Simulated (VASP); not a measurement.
# B (P2) in VASP: single point with PBE

Aim: the single point of B with PBE.

Program: VASP 6.6.1. These are calculated values, not measurements. Logs are shortened: lines on timing, memory, paths and dates and some standing lists are left out, and cuts for length are marked.

## Step 1: The cell of the first run

Symmetry: P2, No. 3, monoclinic system. Conventional cell: a = 2.907 Å, b = 3.309 Å, c = 3.011 Å, α = 90.00°, β = 92.69°, γ = 90.00°. B (site symmetry 1) has 6 B at 1.59 to 2.13 Å within 2.2 Å. Within 2.2 Å of B (site symmetry 2) lie 6 B at 1.59 to 2.13 Å. B (site symmetry 2) has 6 B at 1.68 to 2.03 Å within 2.2 Å.

The cell was generated, and may not be a known phase.

## Step 2: Single point, PBE

Input file INCAR:

```
SYSTEM = B
  ALGO = Normal
  EDIFF = 1E-6
  ENCUT = 500
  GGA = PE
  GGA_COMPAT = .False.
  ISIF = 2
  ISMEAR = 0
  LASPH = .True.
  LCHARG = .False.
  LREAL = .False.
  LWAVE = .False.
  NBANDS = 14
  NELM = 120
  PREC = Accurate
  SIGMA = 0.1
```

Input file KPOINTS:

```
k-points
0
Gamma
  6 6 6
  0 0 0
```

Input file POSCAR:

```
B
1.0
    2.9066212700      0.0000000000      0.0000000000
    0.0000000000      3.3093338300      0.0000000000
   -0.1415242400      0.0000000000      3.0081169800
B
4
Direct
    0.8682350000      0.9000700000      0.7480250000
    0.5000000000      0.1568800200      0.0000000000
    0.1317650000      0.9000700000      0.2519750000
    0.0000000000      0.4604700200      0.0000000000
```

Potentials or basis: VASP PAW PBE potentials, release 64 (B).

Command:

```sh
$ cat potpaw_PBE.64/B/POTCAR > POTCAR
$ mpirun -np 1 vasp_std > vasp.out
```

OUTCAR:

```text
SYSTEM = B
   EDIFF = 1E-6
   ENCUT = 500
   GGA = PE
   ISIF = 2
   ISMEAR = 0
   LASPH = .True.
   LREAL = .False.
   NELM = 120
   PREC = Accurate

 ion  position               nearest neighbor table
   1  0.868  0.900  0.748-   2 1.59   3 1.67   4 1.68   3 1.71   4 2.03   2 2.13
   2  0.500  0.157  0.000-   1 1.59   3 1.59   4 1.77   4 1.77   1 2.13   3 2.13
   3  0.132  0.900  0.252-   2 1.59   1 1.67   4 1.68   1 1.71   4 2.03   2 2.13
   4  0.000  0.460  0.000-   1 1.68   3 1.68   2 1.77   2 1.77   3 2.03   1 2.03

  LATTYP: Found a simple monoclinic cell.
 ALAT       =     2.9066212700
 B/A-ratio  =     1.1385500630
 C/A-ratio  =     1.0360635382
 COS(beta)  =    -0.0469954696

  Lattice vectors:

 A1 = (   2.9066212700,   0.0000000000,   0.0000000000)
 A2 = (   0.0000000000,   3.3093338300,   0.0000000000)
 A3 = (  -0.1415242400,   0.0000000000,   3.0081169800)

Analysis of symmetry for initial positions (statically):
=====================================================================
 Subroutine PRICEL returns:
 Original cell was already a primitive cell.

 Routine SETGRP: Setting up the symmetry group for a
 simple monoclinic supercell.

 Subroutine GETGRP returns: Found  2 space group operations
 (whereof  2 operations were pure point group operations)
 out of a pool of  4 trial point group operations.

The static configuration has the point symmetry C_2 .

Analysis of symmetry for dynamics (positions and initial velocities):
=====================================================================
 Subroutine PRICEL returns:
 Original cell was already a primitive cell.

 Routine SETGRP: Setting up the symmetry group for a
 simple monoclinic supercell.

 Subroutine GETGRP returns: Found  2 space group operations
 (whereof  2 operations were pure point group operations)
 out of a pool of  4 trial point group operations.

The dynamic configuration has the point symmetry C_2 .

 Subroutine INISYM returns: Found  2 space group operations
 (whereof  2 operations are pure point group operations),
 and found     1 'primitive' translations

----------------------------------------------------------------------------------------

                                     Primitive cell

  volume of cell :      28.9350

  direct lattice vectors                    reciprocal lattice vectors
     2.906621270  0.000000000  0.000000000     0.344042071  0.000000000  0.016186303
     0.000000000  3.309333830  0.000000000     0.000000000  0.302175619  0.000000000
    -0.141524240  0.000000000  3.008116980     0.000000000  0.000000000  0.332433880

  length of vectors
     2.906621270  3.309333830  3.011444317     0.344422622  0.302175619  0.332433880

  position of ions in fractional coordinates (direct lattice)
     0.868235000  0.900070000  0.748025000
     0.500000000  0.156880020  0.000000000
     0.131765000  0.900070000  0.251975000
     0.000000000  0.460470020  0.000000000

  ion indices of the primitive-cell ions
   primitive index   ion index
                 1           1
                 2           2
                 3           3
                 4           4

----------------------------------------------------------------------------------------

 KPOINTS: k-points

Automatic generation of k-mesh.
 Grid dimensions read from file:
 generate k-points for:    6    6    6

 Generating k-lattice:

  Cartesian coordinates                     Fractional coordinates (reciprocal lattice)
     0.057340345  0.000000000  0.002697717     0.166666667  0.000000000  0.000000000
     0.000000000  0.050362603  0.000000000     0.000000000  0.166666667  0.000000000
     0.000000000  0.000000000  0.055405647     0.000000000  0.000000000  0.166666667

  Length of vectors
     0.057403770  0.050362603  0.055405647

  Shift w.r.t. Gamma in fractional coordinates (k-lattice)
     0.000000000  0.000000000  0.000000000

 Subroutine IBZKPT returns following result:
 ===========================================

 Found     80 irreducible k-points:

 Following reciprocal coordinates:
            Coordinates               Weight
  0.000000  0.000000  0.000000      1.000000
  0.166667  0.000000  0.000000      2.000000
  0.333333  0.000000 -0.000000      2.000000
  0.500000  0.000000  0.000000      1.000000
  0.000000  0.166667  0.000000      2.000000
  0.166667  0.166667  0.000000      4.000000
[... 16 lines left out ...]
  0.000000  0.166667  0.166667      4.000000
  0.166667  0.166667  0.166667      4.000000
 [... further k-points ...]
   k-points           NKPTS =     80   k-points in BZ     NKDIM =     80   number of bands    NBANDS=     14
   number of dos      NEDOS =    301   number of ions     NIONS =      4
   total plane-waves  NPLWV =  13824
   dimension x,y,z NGX =    24 NGY =   24 NGZ =   24
   dimension x,y,z NGXF=    48 NGYF=   48 NGZF=   48
   ions per type =               4
   NGX,Y,Z   is equivalent  to a cutoff of  13.73, 12.06, 13.25 a.u.
   NGXF,Y,Z  is equivalent  to a cutoff of  27.45, 24.11, 26.50 a.u.
 SYSTEM =  B
   PREC   = accura    normal or accurate (medium, high low for compatibility)
   ISTART =      0    job   : 0-new  1-cont  2-samecut
   ICHARG =      2    charge: 1-file 2-atom 10-const
   ISPIN  =      1    spin polarized calculation?
   LNONCOLLINEAR =      F non collinear calculations
   LSORBIT =      F    spin-orbit coupling
   LASPH  =      T    aspherical Exc in radial PAW
   ENCUT  =  500.0 eV  36.75 Ry    6.06 a.u.   5.30  6.03  5.49*2*pi/ulx,y,z
   NELM   =    120;   NELMIN=  2; NELMDL= -5     # of ELM steps
   EDIFF  = 0.1E-05   stopping-criterion for ELM
   LREAL  =      F    real-space projection
   EDIFFG = 0.1E-04   stopping-criterion for IOM
   NSW    =      0    number of steps for IOM
   IBRION =     -1    ionic relax: 0-MD 1-quasi-New 2-CG
   NFREE  =      0    steps in history (QN), initial steepest desc. (CG)
   ISIF   =      2    stress and relaxation
   ISYM   =      2    0-nonsym 1-usesym 2-fastsym
   POTIM  = 0.5000    time-step for ionic-motion
   TEBEG  =    0.0;   TEEND  =   0.0 temperature during run
   PSTRESS=    0.0 pullay stress
   NELECT =      12.0000    total number of electrons
   NUPDOWN=      -1.0000    fix difference up-down
   EMIN   =  10.00;   EMAX   =-10.00  energy-range for DOS
   EFERMI =   0.00;   METHOD = LEGACY
   ISMEAR =     0;   SIGMA  =   0.10  broadening in eV -4-tet -1-fermi 0-gaus
   EFERMI_NEDOS =   21; number of points for ismear=-14 and -15
   IALGO  =     38    algorithm
   IMIX   =      4    mixing-type and parameters
     AMIX     =   0.40;   BMIX     =  1.00
     AMIX_MAG =   1.60;   BMIX_MAG =  1.00
  volume/ion in A,a.u.               =       7.23        48.82
  Fermi-wavevector in a.u.,A,eV,Ry     =   1.220845  2.307063 20.278986  1.490463
  Thomas-Fermi vector in A             =   2.356049
   LORBIT       =      0    0 simple, 1 ext, 2 COOP (PROOUT), +10 PAW based schemes
   GGA     = PE    functional components
   LHFCALC =     F    Hartree Fock is set to
   AEXX    =    0.0000 exact exchange contribution
   IVDW    =     0    specifies the selected vdW correction
   LEPSILON=     F    determine dielectric tensor
   LRPA    =     F    only Hartree local field effects (RPA)
 non-spin polarized calculation
 Gauss-broadening in eV      SIGMA  =   0.10
  energy-cutoff  :      500.00
  volume of cell :       28.94
 maximum number of plane-waves:       750
 NGX is ok and might be reduce to    24

 number of electron      12.0000000 magnetization

 Free energy of the ion-electron system (eV)
  ---------------------------------------------------
  ext. energy  EPLUGINS =         0.00000000
  ---------------------------------------------------
  free energy    TOTEN  =       -23.12685728 eV

  energy without entropy =      -23.12189269  energy(sigma->0) =      -23.12437499

 E-fermi :   6.0716     XC(G=0): -11.6647

 val. band max:        5.9863572320   @ k =   0.0000   0.3333   0.3333
 cond. band min:       6.0836688405   @ k =   0.1667   0.1667   0.1667
 fundamental gap:      0.0973116085
 Fermi energy:         6.0716354247

 k-point     1 :       0.0000    0.0000    0.0000
  band No.  band energies     occupation
      1      -9.7991      2.00000
      2      -0.8152      2.00000
      3       1.6793      2.00000
      4       2.1797      2.00000
      5       2.5802      2.00000
      6       4.4967      2.00000
      7       5.8642      1.99665
      8       9.8135      0.00000
      9      13.1805      0.00000
     10      15.3925      0.00000
     11      16.0315      0.00000
     12      17.5892      0.00000
     13      18.3129      0.00000
     14      19.7112      0.00000

 k-point     2 :       0.1667    0.0000    0.0000
  band No.  band energies     occupation
      1      -9.4484      2.00000
      2      -0.7385      2.00000
      3      -0.3222      2.00000
      4       2.4626      2.00000
      5       2.8638      2.00000
      6       4.4658      2.00000
      7       7.7676      0.00000
      8       9.5975      0.00000
      9      11.9825      0.00000
     10      13.9297      0.00000
     11      15.8552      0.00000
     12      17.4309      0.00000
     13      18.5408      0.00000
     14      19.6618      0.00000
[... 343 lines left out ...]
      1      -9.2456      2.00000
      2      -2.2104      2.00000
      3      -0.1097      2.00000
      4       2.1133      2.00000
      5       4.2346      2.00000
      6       6.1406      0.32929
      7       6.6437      0.00000
      8       8.6083      0.00000
      9      11.9349      0.00000
     10      14.8131      0.00000
     11      15.5918      0.00000
     12      17.3007      0.00000
     13      18.3844      0.00000
     14      20.3051      0.00000

 k-point    24 :       0.1667    0.1667    0.1667
  band No.  band energies     occupation
      1      -8.8711      2.00000
      2      -1.9214      2.00000
      3      -0.3661      2.00000
      4       0.3507      2.00000
      5       4.2585      2.00000
      6       6.0837      0.86487
      7       8.2725      0.00000
      8       8.6810      0.00000
      9      11.5242      0.00000
     10      12.8533      0.00000
     11      16.5220      0.00000
     12      18.0441      0.00000
     13      19.2230      0.00000
     14      20.0617      0.00000

 [... further k-points ...]

------------------------ aborting loop because EDIFF is reached ----------------------------------------

  FORCE on cell =-STRESS in cart. coord.  units (eV):
  Direction    XX          YY          ZZ          XY          YZ          ZX
  --------------------------------------------------------------------------------------
  -------------------------------------------------------------------------------------
  Total        2.1841796      3.7558519      6.7061154      0.0000000      0.0000000     -1.6301978
  in kB      120.9414530    207.9674173    371.3281367      0.0000000      0.0000000    -90.2666100
  external PRESSURE =     233.4123356 kB  Pullay stress =       0.0000000 kB

 VOLUME and BASIS-vectors are now :
 -----------------------------------------------------------------------------
  energy-cutoff  :      500.00
  volume of cell :       28.94
      direct lattice vectors                 reciprocal lattice vectors
     2.906621270  0.000000000  0.000000000     0.344042071  0.000000000  0.016186303
     0.000000000  3.309333830  0.000000000     0.000000000  0.302175619  0.000000000
    -0.141524240  0.000000000  3.008116980     0.000000000  0.000000000  0.332433880

 POSITION                                       TOTAL-FORCE (eV/Angst)
 -----------------------------------------------------------------------------------
      2.41777      2.97863      2.25015         1.454228      0.045600     -2.905075
      1.45331      0.51917      0.00000        -0.000000      3.020976      0.000000
      0.34733      2.97863      0.75797        -1.454228      0.045600      2.905075
      0.00000      1.52385      0.00000        -0.000000     -3.112176      0.000000
 -----------------------------------------------------------------------------------
    total drift:                               -0.000000      0.000035      0.000000

  FREE ENERGIE OF THE ION-ELECTRON SYSTEM (eV)
  ---------------------------------------------------
  free  energy   TOTEN  =       -23.1268572814 eV

  energy  without entropy=      -23.1218926917  energy(sigma->0) =      -23.12437499
```

It took 15 s on 1 thread of Intel Xeon 8481C, shared host; peak memory 0.14 GiB.

What came out:

```yaml
Free_energy: -23.1269 eV
Pressure: 23.3 GPa
Largest_force: 3.249 eV/Å
Band_gap_on_the_k_mesh: zero (bands 6 and 7 overlap by 4.94 eV)
```

Forces on the atoms (eV/Å):
```
B    1.454  0.046 -2.905
B    0.000  3.021  0.000
B   -1.454  0.046  2.905
B    0.000 -3.112  0.000
```

Stress tensor (GPa, compression positive):
```
12.09  0.00 -9.03
 0.00 20.80  0.00
-9.03  0.00 37.13
```

Caveat: the k points lie up to 0.36 Å⁻¹ apart, too coarse for converged energies and pressures of a metal; forces of over 1 eV/Å act on the atoms, so gaps and moduli don't describe the material at rest.

The gap in the log of VASP goes by the Fermi energy; the results here count the filled bands.